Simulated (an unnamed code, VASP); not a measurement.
In2C in VASP and in the unnamed code

INCAR

```
PREC = Accurate
ENCUT = 600
EDIFF = 1E-6
ISMEAR = 0
SIGMA = 0.1
LREAL = False
LASPH = True
NELM = 60
ALGO = Normal
ISIF = 3
LWAVE = False
LCHARG = False
GGA = PE
IBRION = 2
NSW = 90
EDIFFG = -0.04
```

KPOINTS

```
Automatic mesh
0
Gamma
  6 6 2
```

The input POSCAR:

```
In2C
1.0
    3.1221198700      0.0000000000      0.0000000000
   -1.5610599300      2.7038351200      0.0000000000
    0.0000000000      0.0000000000      7.5418819000
In C
2 1
Direct
    0.3333333300      0.6666666700      0.6532710200
    0.6666666700      0.3333333300      0.3467289800
    0.0000000000      0.0000000000      0.0000000000
```

Input for the unnamed code:

```yaml
crystal:
  lattice:
    - [3.12211987, 0.0, 0.0]
    - [-1.56105993, 2.70383512, 0.0]
    - [0.0, 0.0, 7.5418819]
  atoms:
    - { symbol: In, position: [0.33333333, 0.66666667, 0.65327102] }
    - { symbol: In, position: [0.66666667, 0.33333333, 0.34672898] }
    - { symbol: C, position: [0.0, 0.0, 0.0] }
basis:
  ecutwfc: 420
kpoints:
  mp_grid: { grid: [6, 6, 2] }
hamiltonian:
  xc: pbe
scf:
  occupations: { method: gaussian, width: 0.1 }
  lower_state_search: "off"
output:
  forces: true
  stress: true
  eigenvalues: true
relax:
  adjacent_minimum: "off"
  f_tol: 0.04
  max_steps: 70
  cell: { stress_tol: 0.4 }
```

Change from the starting cell: species swapped into the ZnCo2 type (P-3m1, No. 164).

Alike in both runs: task relaxation of cell and atoms; functional PBE; k mesh 6 × 6 × 2; occupations gaussian, width 0.1 eV; no spin polarisation.

|  | VASP | unnamed code |
| --- | --- | --- |
| version | VASP 6.6.1 | unnamed code |
| potentials or method | VASP PAW PBE potentials, release 64 (In_d, C), cutoff 600 eV | scalar-relativistic, plane waves, PAW |
| valence electrons in the cell | 30 | 30 |

|  | VASP | unnamed code | unnamed code less VASP |
| --- | --- | --- | --- |
| gap on the k mesh at the Fermi level, each at its own relaxed structure (eV) | none | none | - |
| relaxed volume (Å³/atom) | 29.30 | 18.16 | -11.141 |
| relaxed length of the cell vector where the two differ most in proportion (Å) | 7.742 | 4.885 | -2.8570 |

A gap of «none» marks a metal or a gap that the smearing closes. One of these differences is far larger than is usual between the two programs; its cause wasn't traced.

The k mesh is coarse, so the values compare programs but aren't converged. Noted on VASP's run: the volume moved by over 15 %.

Cost of the runs:

|  | VASP | unnamed code |
| --- | --- | --- |
| wall time | not given | 10 s |
| run on | 1 core | 1 thread |
| processor | Intel Xeon 6975P-C (Granite Rapids) | AMD EPYC 9R14 (Zen 4) |
| launch command | `mpirun -np 1 vasp_std > vasp.out` | `dft run input.yaml --threads 1 --pin off --max-ram 2560MiB --backend cpu --events-out ev --progress --plain --runs-dir out` |

Each time is that of a single run on a host shared with other jobs, which can slow it. The unnamed code's time covers its whole relaxation, of 16 steps. The unnamed code was a development build.
